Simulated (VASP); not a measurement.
Here is a VASP 6.6.1 calculation.

The input INCAR:

```
PREC     = Accurate       # precision mode
ENCUT    = 520            # plane-wave cutoff, eV
EDIFF    = 1E-6           # SCF threshold, eV
ISMEAR   = 0              # smearing method
SIGMA    = 0.1            # smearing width, eV
LREAL    = False          # projectors in reciprocal space
LASPH    = True           # aspherical terms in the spheres
NELM     = 120            # most SCF steps
ALGO     = Normal         # electronic algorithm
ISIF     = 2              # what is computed and relaxed
LWAVE    = False          # write WAVECAR
LCHARG   = False          # write CHGCAR
GGA      = PE             # functional
NBANDS   = 15             # bands
GGA_COMPAT= False
```

File KPOINTS:

```
regular mesh
0
Gamma
  5 5 3
```

File POSCAR:

```
BeSb
1.0
    3.8860740000      0.0000000000      0.0000000000
   -1.9430370000      3.3654380000      0.0000000000
    0.0000000000      0.0000000000      6.0628970000
Be Sb
2 2
Direct
   -0.0030002451     -0.0361718148     -0.0477776548
    0.0582699061     -0.0061418454      0.5389867253
    0.3250767899      0.6524921868      0.2409226150
    0.6888728494      0.3582478715      0.7545213122
```

Potentials or basis: VASP PAW PBE potentials, release 64 (Be, Sb).

Launch:

```console
$ cat potpaw_PBE.64/Be/POTCAR potpaw_PBE.64/Sb/POTCAR > POTCAR
$ mpirun -np 1 vasp_std > vasp.out
```

Problem. What does it give for the pressure?

Solution. -2.1 GPa.

Problem. Estimate the band gap on the k mesh.

Solution. Zero (bands 7 and 8 overlap by 2.56 eV).

Stress tensor (GPa, compression positive):
```
-2.37  1.11  0.85
 1.11  1.07  1.73
 0.85  1.73 -5.06
```

Caveat: the k points lie up to 0.37 Å⁻¹ apart, too coarse for converged energies and pressures of a metal; spin-orbit coupling is left out, which moves the levels of the heavy elements; forces of over 1 eV/Å act on the atoms, so gaps and moduli don't describe the material at rest.

Time and hardware: the PBE single point behind this (4 atoms in its input) took 37 s of wall time on one MPI rank of Intel Xeon 8481C. The host was shared with other jobs, which can slow a run.
